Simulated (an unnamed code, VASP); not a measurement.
# One calculation of RbBr, two programs

POSCAR

```
RbBr
1.0
    0.0000000000      3.4089137157      3.4749919312
    3.4089137157      0.0000000000      3.4749919312
    3.4089137157      3.4089137157      0.0000000000
Rb Br
1 1
Direct
    0.0000000000      0.0000000000      0.0000000000
    0.5000000000      0.5000000000      0.5000000000
```

Contents of INCAR.step1:

```
SYSTEM = RbBr
ALGO = Normal
EDIFF = 1E-5
ENCUT = 520
GGA = PE
ISIF = 2
ISMEAR = 0
LASPH = .True.
LCHARG = .False.
LREAL = .False.
LWAVE = .True.
NBANDS = 15
NELM = 60
PREC = Accurate
SIGMA = 0.01
```

File INCAR.step2:

```
SYSTEM = RbBr
ALGO = Normal
EDIFF = 1E-7
ENCUT = 520
GGA = PE
HFSCREEN = 0.2079
ISIF = 2
ISMEAR = 0
ISTART = 1
LASPH = .True.
LCHARG = .False.
LHFCALC = .True.
LREAL = .False.
LWAVE = .False.
NBANDS = 15
NELM = 60
PREC = Accurate
PRECFOCK = Normal
SIGMA = 0.01
```

Contents of KPOINTS:

```
k-points
0
Gamma
  4 4 4
  0 0 0
```

Input for the unnamed code:

```yaml
crystal:
  lattice:
    - [0.0, 3.4089137157, 3.4749919312]
    - [3.4089137157, 0.0, 3.4749919312]
    - [3.4089137157, 3.4089137157, 0.0]
  atoms:
    - { symbol: Rb, position: [0.0, 0.0, 0.0] }
    - { symbol: Br, position: [0.5, 0.5, 0.5] }
kpoints:
  mp_grid: { grid: [4, 4, 4] }
  band_path:
    path:
      - [0.0, 0.0, 0.0]
      - [0.5, 0.0, 0.5]
      - [0.625, 0.25, 0.625]
      - [0.375, 0.375, 0.75]
      - [0.5, 0.5, 0.5]
      - [0.5, 0.25, 0.75]
    npoints: 1
hamiltonian:
  xc: hse06
scf:
  occupations: { method: fixed }
  n_extra_bands: 4
output:
  forces: true
  stress: true
  eigenvalues: true
  write_density: true
  write_potential: true
  elf: true
  volumetric_format: npy
```

Change from the starting cell: epitaxial_xy strain -1.5%.

Alike in both runs: task single point; functional HSE06; k mesh 4 × 4 × 4; no spin polarisation.

|  | VASP | unnamed code |
| --- | --- | --- |
| version | VASP 6.6.1 | unnamed code |
| potentials or method | VASP PAW PBE potentials, release 64 (Rb_sv, Br) | plane waves, PAW |
| plane-wave cutoff (eV) | 520 | 420 |
| occupations | gaussian, width 0.01 eV | fixed |
| valence electrons in the cell | 16 | 16 |

```csv
,VASP,unnamed code,unnamed code less VASP
gap on the k mesh at the Fermi level (eV),5.51,5.51,+0.001
pressure (GPa),0.7,0.7,-0.01
"traceless stress, the component that is largest in VASP (GPa)",-0.40,-0.40,+0.002
```

The unnamed code's warnings: stress exchange threshold loose, stress scf threshold loose.

How long it took:

- unnamed code: 11 s of wall time on 4 threads of an Arm Neoverse V2, started by `dft run input.yaml --threads 4 --pin off --max-ram 4608MiB --backend cpu --events-out ev --progress --plain --runs-dir out`.

Each time is that of a single run on a shared host, so it is rough. A time includes anything else that the run computed. The unnamed code was a development build. These times show the scale of the cost.
